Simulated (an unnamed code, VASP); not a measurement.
Two plane-wave programs on GaSb3

```xyz
4
Lattice="-0.0965 3.6220 3.6220 3.5255 0.0000 3.5255 3.6220 3.6220 -0.0965" Properties=species:S:1:pos:R:3 pbc="T T T"
Ga    0.0000    0.0000    0.0000
Sb    1.7627    1.8110    1.7627
Sb    5.2882    5.4330    5.2882
Sb    3.5255    3.6220    3.5255
```

Change from the starting cell: engineering shear strain xz -0.0533, normal strain along z +0.0000.

Alike in both runs: task single point; functional LDA; k mesh 10 × 10 × 10; occupations gaussian, width 0.15 eV; no spin polarisation.

|  | VASP | unnamed code |
| --- | --- | --- |
| version | VASP 6.6.1 | unnamed code |
| potentials or method | VASP PAW LDA potentials, release 64 (Ga_d, Sb), cutoff 520 eV | scalar-relativistic, plane waves, PAW |
| valence electrons in the cell | 28 | 58 |

```tsv
	VASP	unnamed code	unnamed code less VASP
gap on the k mesh at the Fermi level (eV)	none	none	-
pressure (GPa)	0.5	0.4	-0.12
traceless stress, the component that is largest in VASP (GPa)	2.01	1.94	-0.069
rms of the force components (eV/Å)	0.051	0.050	-0.0010
```

LDA's correlation is that of Perdew and Zunger in VASP and of Perdew and Wang (1992) in the unnamed code. Atom by atom the forces differ by 0.001 eV/Å (rms over components). A gap of «none» marks a metal or a gap that the smearing closes. VASP's potentials hold 28 valence electrons a cell and the unnamed code's 58, so a difference there can come from the potentials and not from the codes.

Spin-orbit coupling is off throughout.

How long it took:

|  | VASP | unnamed code |
| --- | --- | --- |
| wall time | not given | 30 s |
| run on | 1 core | 2 threads |
| processor | Intel Xeon 6975P-C (Granite Rapids) | Arm Neoverse N1 |
| launch command | `mpirun -np 1 vasp_std > vasp.out` | `dft run input.yaml --threads 2 --pin off --max-ram 4096MiB --backend cpu --events-out ev --progress --plain --runs-dir out` |

Each time is that of a single run on a shared host, so it is rough. A run may also have computed things that aren't shown. The unnamed code was a development build. These times show the scale of the cost.
